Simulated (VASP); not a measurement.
# AcSi (Cmcm) in VASP: settings compared

AcSi is run at these levels: PBEsol, LDA, PBE; tasks: single point.

Program: VASP 6.6.1. These are calculated values, not measurements. Logs are shortened: lines on timing, memory, paths and dates and some standing lists are left out, and cuts for length are marked.

## Step 1: The cell of the first run

The structure is orthorhombic, space group Cmcm (No. 63). The conventional cell has a = 4.738 Å, b = 11.726 Å, c = 4.097 Å, α = 90.00°, β = 90.00°, γ = 90.00°. Ac (site symmetry m2m) has 7 Si at 3.26 to 3.45 Å and 8 Ac at 3.90 to 4.10 Å within 4.3 Å. Si (site symmetry m2m) has 2 Si at 2.54 Å and 7 Ac at 3.26 to 3.45 Å within 3.5 Å.

## Step 2: Single point, PBEsol

Contents of INCAR:

```
ALGO = Normal
EDIFF = 1E-6
ENCUT = 500
GGA = PS
GGA_COMPAT = F
ISIF = 2
ISMEAR = 0
LASPH = T
LCHARG = F
LMAXMIX = 6
LREAL = F
LWAVE = F
NBANDS = 23
NELM = 200
PREC = Accurate
SIGMA = 0.05
```

Contents of KPOINTS:

```
k-points
0
Gamma
  8 8 8
```

Contents of POSCAR:

```
AcSi
1.0
    2.3688841087     -5.8630514278      0.0000000000
    2.3688841087      5.8630514278      0.0000000000
    0.0000000000      0.0000000000      4.0971287311
Ac Si
2 2
Direct
    0.8583173106      0.1416826894      0.2500000000
    0.1416826894      0.8583173106      0.7500000000
    0.5643013471      0.4356986529      0.2500000000
    0.4356986529      0.5643013471      0.7500000000
```

Potentials or basis: VASP PAW PBE potentials, release 64 (Ac, Si).

Command:

```
> cat potpaw_PBE.64/Ac/POTCAR potpaw_PBE.64/Si/POTCAR > POTCAR
> mpirun -np 1 vasp_std > vasp.out
```

OUTCAR:

```text
EDIFF = 1E-6
   ENCUT = 500
   GGA = PS
   ISIF = 2
   ISMEAR = 0
   LASPH = T
   LREAL = F
   NELM = 200
   PREC = Accurate

 ion  position               nearest neighbor table
   1  0.858  0.142  0.250-   4 3.26   4 3.26   4 3.26   4 3.26   3 3.38   3 3.38
   2  0.142  0.858  0.750-   3 3.26   3 3.26   3 3.26   3 3.26   4 3.38   4 3.38
   3  0.564  0.436  0.250-   4 2.54   4 2.54   2 3.26   2 3.26   2 3.26   2 3.26   1 3.38   1 3.38

   4  0.436  0.564  0.750-   3 2.54   3 2.54   1 3.26   1 3.26   1 3.26   1 3.26   2 3.38   2 3.38

  LATTYP: Found a base centered orthorhombic cell.
 ALAT       =     4.7377682174
 B/A-ratio  =     2.4750267040
 C/A-ratio  =     0.8647803234

  Lattice vectors:

 A1 = (   2.3688841087,  -5.8630514278,   0.0000000000)
 A2 = (   2.3688841087,   5.8630514278,   0.0000000000)
 A3 = (   0.0000000000,   0.0000000000,   4.0971287311)

Analysis of symmetry for initial positions (statically):
=====================================================================
 Subroutine PRICEL returns:
 Original cell was already a primitive cell.

 Routine SETGRP: Setting up the symmetry group for a
 base centered orthorhombic supercell.

 Subroutine GETGRP returns: Found  8 space group operations
 (whereof  4 operations were pure point group operations)
 out of a pool of  8 trial point group operations.

The static configuration has the point symmetry C_2h.
 The point group associated with its full space group is D_2h.

Analysis of symmetry for dynamics (positions and initial velocities):
=====================================================================
 Subroutine PRICEL returns:
 Original cell was already a primitive cell.

 Routine SETGRP: Setting up the symmetry group for a
 base centered orthorhombic supercell.

 Subroutine GETGRP returns: Found  8 space group operations
 (whereof  4 operations were pure point group operations)
 out of a pool of  8 trial point group operations.

The dynamic configuration has the point symmetry C_2h.
 The point group associated with its full space group is D_2h.

 Subroutine INISYM returns: Found  8 space group operations
 (whereof  4 operations are pure point group operations),
 and found     1 'primitive' translations

----------------------------------------------------------------------------------------

                                     Primitive cell

  volume of cell :     113.8091

  direct lattice vectors                    reciprocal lattice vectors
     2.368884109 -5.863051428  0.000000000     0.211069844 -0.085279825  0.000000000
     2.368884109  5.863051428  0.000000000     0.211069844  0.085279825  0.000000000
     0.000000000  0.000000000  4.097128731     0.000000000  0.000000000  0.244073366

  length of vectors
     6.323526229  6.323526229  4.097128731     0.227646937  0.227646937  0.244073366

  position of ions in fractional coordinates (direct lattice)
     0.858317311  0.141682689  0.250000000
     0.141682689  0.858317311  0.750000000
     0.564301347  0.435698653  0.250000000
     0.435698653  0.564301347  0.750000000

  ion indices of the primitive-cell ions
   primitive index   ion index
                 1           1
                 2           2
                 3           3
                 4           4

----------------------------------------------------------------------------------------

 KPOINTS: k-points

Automatic generation of k-mesh.
 Grid dimensions read from file:
 generate k-points for:    8    8    8

 Generating k-lattice:

  Cartesian coordinates                     Fractional coordinates (reciprocal lattice)
     0.026383731 -0.010659978  0.000000000     0.125000000  0.000000000  0.000000000
     0.026383731  0.010659978  0.000000000     0.000000000  0.125000000  0.000000000
     0.000000000  0.000000000  0.030509171     0.000000000  0.000000000  0.125000000

  Length of vectors
     0.028455867  0.028455867  0.030509171

  Shift w.r.t. Gamma in fractional coordinates (k-lattice)
     0.000000000  0.000000000  0.000000000

 Subroutine IBZKPT returns following result:
 ===========================================

 Found    105 irreducible k-points:

 Following reciprocal coordinates:
            Coordinates               Weight
  0.000000  0.000000  0.000000      1.000000
  0.125000  0.000000  0.000000      4.000000
  0.250000  0.000000  0.000000      4.000000
  0.375000  0.000000  0.000000      4.000000
  0.500000  0.000000  0.000000      2.000000
  0.125000  0.125000  0.000000      2.000000
[... 16 lines left out ...]
  0.125000  0.000000  0.125000      8.000000
  0.250000  0.000000  0.125000      8.000000
 [... further k-points ...]
   k-points           NKPTS =    105   k-points in BZ     NKDIM =    105   number of bands    NBANDS=     23
   number of dos      NEDOS =    301   number of ions     NIONS =      4
   total plane-waves  NPLWV =  69120
   dimension x,y,z NGX =    48 NGY =   48 NGZ =   30
   dimension x,y,z NGXF=    96 NGYF=   96 NGZF=   60
   ions per type =               2   2
   NGX,Y,Z   is equivalent  to a cutoff of  12.62, 12.62, 12.17 a.u.
   NGXF,Y,Z  is equivalent  to a cutoff of  25.24, 25.24, 24.35 a.u.
 SYSTEM =  unknown system
   PREC   = accura    normal or accurate (medium, high low for compatibility)
   ISTART =      0    job   : 0-new  1-cont  2-samecut
   ICHARG =      2    charge: 1-file 2-atom 10-const
   ISPIN  =      1    spin polarized calculation?
   LNONCOLLINEAR =      F non collinear calculations
   LSORBIT =      F    spin-orbit coupling
   LASPH  =      T    aspherical Exc in radial PAW
   ENCUT  =  500.0 eV  36.75 Ry    6.06 a.u.  11.53 11.53  7.47*2*pi/ulx,y,z
   NELM   =    200;   NELMIN=  2; NELMDL= -5     # of ELM steps
   EDIFF  = 0.1E-05   stopping-criterion for ELM
   LREAL  =      F    real-space projection
   EDIFFG = 0.1E-04   stopping-criterion for IOM
   NSW    =      0    number of steps for IOM
   IBRION =     -1    ionic relax: 0-MD 1-quasi-New 2-CG
   NFREE  =      0    steps in history (QN), initial steepest desc. (CG)
   ISIF   =      2    stress and relaxation
   ISYM   =      2    0-nonsym 1-usesym 2-fastsym
   POTIM  = 0.5000    time-step for ionic-motion
   TEBEG  =    0.0;   TEEND  =   0.0 temperature during run
   PSTRESS=    0.0 pullay stress
   NELECT =      30.0000    total number of electrons
   NUPDOWN=      -1.0000    fix difference up-down
   EMIN   =  10.00;   EMAX   =-10.00  energy-range for DOS
[... 5 lines left out ...]
     AMIX     =   0.40;   BMIX     =  1.00
     AMIX_MAG =   1.60;   BMIX_MAG =  1.00
  volume/ion in A,a.u.               =      28.45       192.01
  Fermi-wavevector in a.u.,A,eV,Ry     =   1.049678  1.983604 14.991232  1.101824
  Thomas-Fermi vector in A             =   2.184651
   LORBIT       =      0    0 simple, 1 ext, 2 COOP (PROOUT), +10 PAW based schemes
   GGA     = PS    functional components
   LHFCALC =     F    Hartree Fock is set to
   AEXX    =    0.0000 exact exchange contribution
   IVDW    =     0    specifies the selected vdW correction
   LEPSILON=     F    determine dielectric tensor
   LRPA    =     F    only Hartree local field effects (RPA)
 non-spin polarized calculation
 Gauss-broadening in eV      SIGMA  =   0.05
  energy-cutoff  :      500.00
  volume of cell :      113.81
 maximum number of plane-waves:      2931
 NGX is ok and might be reduce to    48
   NGX = 23   NGY = 23   NGZ = 15

 number of electron      29.9999999 magnetization

 Free energy of the ion-electron system (eV)
  ---------------------------------------------------
  ext. energy  EPLUGINS =         0.00000000
  ---------------------------------------------------
  free energy    TOTEN  =       -22.97307481 eV

  energy without entropy =      -22.96840763  energy(sigma->0) =      -22.97074122

 E-fermi :   7.1383     XC(G=0): -10.1398

 val. band max:        7.1368961180   @ k =  -0.1250   0.1250   0.1250
 cond. band min:       7.1559381748   @ k =   0.3750   0.3750   0.3750
 fundamental gap:      0.0190420569
 Fermi energy:         7.1383354369

 k-point     1 :       0.0000    0.0000    0.0000
  band No.  band energies     occupation
      1     -28.0137      2.00000
      2     -27.9149      2.00000
      3      -8.4243      2.00000
      4      -7.9127      2.00000
      5      -7.7046      2.00000
      6      -7.7041      2.00000
[... 15 lines left out ...]
     22       9.9812      0.00000
     23      10.0032      0.00000

 k-point     2 :       0.1250    0.0000    0.0000
  band No.  band energies     occupation
      1     -28.0101      2.00000
      2     -27.9175      2.00000
      3      -8.4043      2.00000
      4      -7.9696      2.00000
      5      -7.7605      2.00000
      6      -7.6885      2.00000
[... 15 lines left out ...]
     22      10.1983      0.00000
     23      10.2448      0.00000

 k-point     3 :       0.2500    0.0000    0.0000
  band No.  band energies     occupation
      1     -28.0004      2.00000
      2     -27.9246      2.00000
      3      -8.3718      2.00000
      4      -8.1244      2.00000
      5      -7.8274      2.00000
      6      -7.6452      2.00000
[... 15 lines left out ...]
     22      10.6580      0.00000
     23      11.0777      0.00000
[... 495 lines left out ...]
 k-point    23 :       0.1250    0.0000    0.1250
  band No.  band energies     occupation
      1     -28.0032      2.00000
      2     -27.9176      2.00000
      3      -8.3607      2.00000
      4      -7.9515      2.00000
      5      -7.7747      2.00000
      6      -7.7554      2.00000
[... 15 lines left out ...]
     22      10.2722      0.00000
     23      10.6027      0.00000

 k-point    24 :       0.2500    0.0000    0.1250
  band No.  band energies     occupation
      1     -27.9942      2.00000
      2     -27.9240      2.00000
      3      -8.3322      2.00000
      4      -8.1058      2.00000
      5      -7.8449      2.00000
      6      -7.7103      2.00000
[... 15 lines left out ...]
     22      10.3939      0.00000
     23      10.6852      0.00000

 [... further k-points ...]

------------------------ aborting loop because EDIFF is reached ----------------------------------------

  FORCE on cell =-STRESS in cart. coord.  units (eV):
  Direction    XX          YY          ZZ          XY          YZ          ZX
  --------------------------------------------------------------------------------------
  -------------------------------------------------------------------------------------
  Total       -1.6268917     -1.5319589     -1.5826634      0.0000000      0.0000000      0.0000000
  in kB      -22.9029852    -21.5665449    -22.2803501      0.0000000      0.0000000      0.0000000
  external PRESSURE =     -22.2499601 kB  Pullay stress =       0.0000000 kB

 VOLUME and BASIS-vectors are now :
 -----------------------------------------------------------------------------
  energy-cutoff  :      500.00
  volume of cell :      113.81
      direct lattice vectors                 reciprocal lattice vectors
     2.368884109 -5.863051428  0.000000000     0.211069844 -0.085279825  0.000000000
     2.368884109  5.863051428  0.000000000     0.211069844  0.085279825  0.000000000
     0.000000000  0.000000000  4.097128731     0.000000000  0.000000000  0.244073366

 POSITION                                       TOTAL-FORCE (eV/Angst)
 -----------------------------------------------------------------------------------
      2.36888     -4.20167      1.02428         0.000000     -0.032027      0.000000
      2.36888      4.20167      3.07285         0.000000      0.032027     -0.000000
      2.36888     -0.75400      1.02428         0.000000      0.014066     -0.000000
      2.36888      0.75400      3.07285         0.000000     -0.014066     -0.000000
 -----------------------------------------------------------------------------------
    total drift:                                0.000000      0.000000     -0.000000

  FREE ENERGIE OF THE ION-ELECTRON SYSTEM (eV)
  ---------------------------------------------------
  free  energy   TOTEN  =       -22.9730748107 eV

  energy  without entropy=      -22.9684076272  energy(sigma->0) =      -22.97074122
```

Run time: 11 min. Hardware: 1 thread of Intel Xeon 8259CL, shared host; peak memory 0.44 GiB.

What came out:

```
Free energy            : -22.9731 eV
Pressure               : -2.2 GPa
Largest force          : 0.032 eV/Å
Band gap on the k mesh : zero (bands 15 and 16 overlap by 1.30 eV)
```

Forces in eV/Å, atoms in the order of the input:
```
Ac   0.000 -0.032  0.000
Ac   0.000  0.032  0.000
Si   0.000  0.014  0.000
Si   0.000 -0.014  0.000
```

Stress tensor (GPa, compression positive):
```
-2.29  0.00  0.00
 0.00 -2.16  0.00
 0.00  0.00 -2.23
```

Caveat: the PAW data sets were made with another functional, which shifts forces and pressure a little; spin-orbit coupling is left out, which moves the levels of the heavy elements.

## Step 3: Single point, LDA

Contents of INCAR:

```
  ALGO = Normal
  EDIFF = 1E-6
  ENCUT = 500
  GGA_COMPAT = F
  ISIF = 2
  ISMEAR = 0
  LASPH = T
  LCHARG = T
  LELF = T
  LMAXMIX = 6
  LREAL = F
  LVHAR = T
  LWAVE = F
  NBANDS = 23
  NELM = 200
  PREC = Accurate
  SIGMA = 0.05
```

KPOINTS is that of step 2.

POSCAR is that of step 2.

Potentials or basis: VASP PAW LDA potentials, release 64 (Ac, Si).

Command:

```
> cat potpaw_LDA.64/Ac/POTCAR potpaw_LDA.64/Si/POTCAR > POTCAR
> mpirun -np 1 vasp_std > vasp.out
```

It took 9.7 min on 1 thread of Intel Xeon 8259CL, shared host; peak memory 0.4 GiB.

It converged, with:

```yaml
Free_energy: -23.6671 eV
Pressure: -3.5 GPa
Largest_force: 0.061 eV/Å
Band_gap_on_the_k_mesh: zero (bands 15 and 16 overlap by 1.31 eV)
```

Forces in eV/Å, atoms in the order of the input:
```
Ac   0.000 -0.061  0.000
Ac   0.000  0.061  0.000
Si   0.000  0.037  0.000
Si   0.000 -0.037  0.000
```

Stress tensor (GPa, compression positive):
```
-3.55  0.00  0.00
 0.00 -3.43  0.00
 0.00  0.00 -3.57
```

Levels at points of the mesh, in eV from the Fermi level:
```tsv
k point	band 11	band 12	band 13	band 14	band 15	band 16	band 17	band 18	band 19	band 20
(0.00, 0.00, 0.00)	-2.44	-2.26	-1.99	-1.50	0.61	0.69	1.45	1.68	2.02	2.47
(0.50, 0.00, 0.00)	-3.64	-2.59	-2.40	-1.60	0.45	0.50	0.77	1.83	1.96	2.23
(0.50, 0.50, 0.00)	-2.22	-2.15	-2.14	-1.24	-1.20	0.79	1.22	1.53	2.00	2.26
(0.00, 0.00, 0.50)	-2.86	-2.86	-2.35	-2.35	-0.49	-0.49	2.21	2.21	2.98	2.98
(0.50, 0.00, 0.50)	-2.87	-2.87	-1.65	-1.65	0.36	0.36	2.43	2.43	3.16	3.16
(0.50, 0.50, 0.50)	-3.20	-3.20	-1.89	-1.89	-0.18	-0.18	0.71	0.71	0.95	0.95
```

Caveat: the cell stands under tension; spin-orbit coupling is left out, which moves the levels of the heavy elements.

[end of part 1 of 3]

The gap in the log of VASP goes by the Fermi energy; the results here count the filled bands.